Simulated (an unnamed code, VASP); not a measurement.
# Two plane-wave programs on C

```
C
1.0
    -1.65968    1.65968    1.65968
     1.65968   -1.65968    1.65968
     1.65968    1.65968   -1.65968
C
3
Direct
  0.50000 0.00000 0.50000
  0.50000 0.50000 0.00000
  0.00000 0.50000 0.50000
```

Alike in both runs: functional PBE; k mesh 8 × 8 × 8; occupations gaussian, width 0.1 eV; no spin polarisation.

The unnamed code relaxed the structure, and its values are those at the end. VASP's run is a single point on that final structure, the one shown.

|  | VASP | unnamed code |
| --- | --- | --- |
| version | VASP 6.6.1 | unnamed code |
| potentials or method | VASP PAW PBE potentials, release 64 (C), cutoff 600 eV | scalar-relativistic, plane waves, PAW |
| valence electrons in the cell | 12 | 12 |

The unnamed code gave:

| Item | Value |
| --- | --- |
| gap on the k mesh at the Fermi level (eV) | none |
| pressure (GPa) | 0.1 |

Task: Estimate VASP's values.

Result: gap on the k mesh at the Fermi level (eV): none; pressure (GPa): -0.1.

A gap of «none» marks a metal or a gap that the smearing closes.

Cost of the runs:

|  | unnamed code | VASP |
| --- | --- | --- |
| wall time | 2.9 s | not given |
| run on | 1 thread | 1 core |
| processor | Intel Xeon 6975P-C (Granite Rapids) | Intel Xeon 8259CL |
| launch command | `dft run input.yaml --threads 1 --pin off --max-ram 2048MiB --backend cpu --events-out ev --progress --plain --runs-dir out` | `mpirun -np 1 vasp_std > vasp.out` |

Each run was timed once on a host shared with other jobs, which can slow it. The unnamed code's time covers its whole relaxation, of 9 steps. The unnamed code was a development build.
